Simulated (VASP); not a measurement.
The system is Ru.

```xyz
2
Lattice="2.7589 0.0000 0.0000 -1.3794 2.3893 0.0000 0.0000 0.0000 4.3659" Properties=species:S:1:pos:R:3 pbc="T T T"
Ru    1.3794    0.7964    3.2744
Ru    0.0000    1.5928    1.0915
```

Base run:

* Program: VASP 6.6.1
* Functional: r2SCAN
* Dispersion: rVV10
* Potentials or basis: VASP PAW PBE potentials, release 64 (Ru_sv)
* Cutoff: 620 eV
* k mesh: 11 × 11 × 6
* Occupations: fermi-dirac, width 0.05 eV
* Spin: no spin polarisation

Its results: band gap on the k mesh zero (bands 16 and 17 overlap by 2.93 eV); pressure -20.7 GPa.

**Question.** The run is repeated on the same cell with these changes: dispersion from rVV10 to none. What comes out?

**Answer.** Band gap on the k mesh zero (bands 16 and 17 overlap by 2.92 eV); pressure -18.5 GPa.

Dispersion adds attraction, which lowers the pressure at fixed volume.

Caveats: the cell stands under tension; the PAW data sets were made with another functional, which shifts forces and pressure a little.

Of two timed runs behind this (inputs of 2 atoms), the shorter needed 90 s of wall time and the longer 98 s, on one MPI rank of AMD EPYC 9R45 (Zen 5) or Intel Xeon Platinum 8488C (Sapphire Rapids). Among them: r2SCAN single point, 98 s. Launch command: `mpirun -np 1 vasp_std > vasp.out`. The hosts were shared with other jobs.
